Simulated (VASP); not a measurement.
Runs of VASP 6.6.1 on Gd. The structure is that of space group Fm-3m (No. 225), or close to it. The cells are those of the table. This isn't the form of Gd at room conditions, which is hcp.

```csv
cell,gap on the mesh (eV),pressure (GPa)
"a = 3.407 Å, angles 60.0°, 1 atom",none,0.3
"a = 3.337 Å, angles 60.0°, 1 atom",none,1.2
"a = 3.361 Å, angles 60.0°, 1 atom",none,(a)
"a = 3.384 Å, angles 60.0°, 1 atom",none,0.4
```

Alike in all rows: task single point; level PBE; potentials or basis VASP PAW PBE potentials, release 64 (Gd); no spin polarisation; k mesh 20 × 20 × 20; cutoff (eV) 600; smearing fermi-dirac 0.0612256 eV.

Task: Fill in the values left out.

Result: (a) 0.8.

Caveats: spin-orbit coupling is left out, which moves the levels of the heavy elements; the run has no spin polarisation; semilocal functionals describe open f shells poorly, which spoils levels, moments and volumes.

A k mesh can miss the band edges, and the runs leave out spin-orbit coupling on Gd.

A gap of «none» marks levels without a gap at the run's occupations.

Cost: 4 timed runs behind this (PBE single point) took 9 to 9.7 min of wall time each, on one MPI rank of Intel Xeon 8259CL. Launch command: `mpirun -np 1 vasp_std > vasp.out`. The hosts were shared with other jobs, which can slow a run.
